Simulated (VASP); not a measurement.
# SiMo3: single point with PBE

System: SiMo3.

```
Si Mo
1.0
     5.23372   -0.20439    0.40470
    -0.22148    5.22212    0.34296
     0.39500    0.35043    6.68917
Si Mo
3 9
Cartesian
  5.0744 4.6341 4.9401
  4.2991 1.8006 6.0015
  2.0698 3.3195 5.2684
  3.0080 0.6716 4.0786
  0.0553 3.0966 0.6041
  0.6946 2.0256 3.4837
  1.3532 0.7457 6.1151
  3.6892 3.1926 3.2434
  4.5999 0.4314 1.9546
  1.4217 4.4835 2.5591
  2.3229 1.8057 1.2884
  3.0498 4.2636 0.3638
```

```
Program             : VASP 6.6.1
Task                : single point
Functional          : PBE
Potentials or basis : VASP PAW PBE potentials, release 64 (Si, Mo_sv)
Cutoff              : 520 eV
k mesh              : 2 × 2 × 2, shifted
Occupations         : gaussian, width 0.1 eV
Spin                : no spin polarisation
```

```
Pressure               : 0.4 GPa
Largest force          : 0.021 eV/Å
Band gap on the k mesh : 0.20 eV
```

Forces on the atoms (eV/Å):
```
Si   0.005 -0.006 -0.004
Si  -0.005  0.008  0.003
Si   0.000  0.000  0.000
Mo  -0.002 -0.019  0.004
Mo   0.002 -0.012 -0.012
Mo   0.003 -0.005  0.009
Mo   0.000  0.021 -0.005
Mo  -0.002  0.011  0.011
Mo   0.001 -0.001  0.001
Mo  -0.009  0.005  0.003
Mo   0.008 -0.005 -0.003
Mo  -0.002  0.003 -0.008
```

Levels at points of the mesh, in eV from the valence-band top:
| k point | band 67 | band 68 | band 69 | band 70 | band 71 | band 72 |
| --- | --- | --- | --- | --- | --- | --- |
| (0.25, 0.25, 0.25) | -0.64 | -0.44 | 0.00 | 0.20 | 0.32 | 0.85 |

It took 62 s on 1 thread of AMD EPYC 9R45 96-Core Processor (Zen 5), on a shared host, peak memory 0.22 GiB.

Caveat: the k points lie up to 0.61 Å⁻¹ apart.
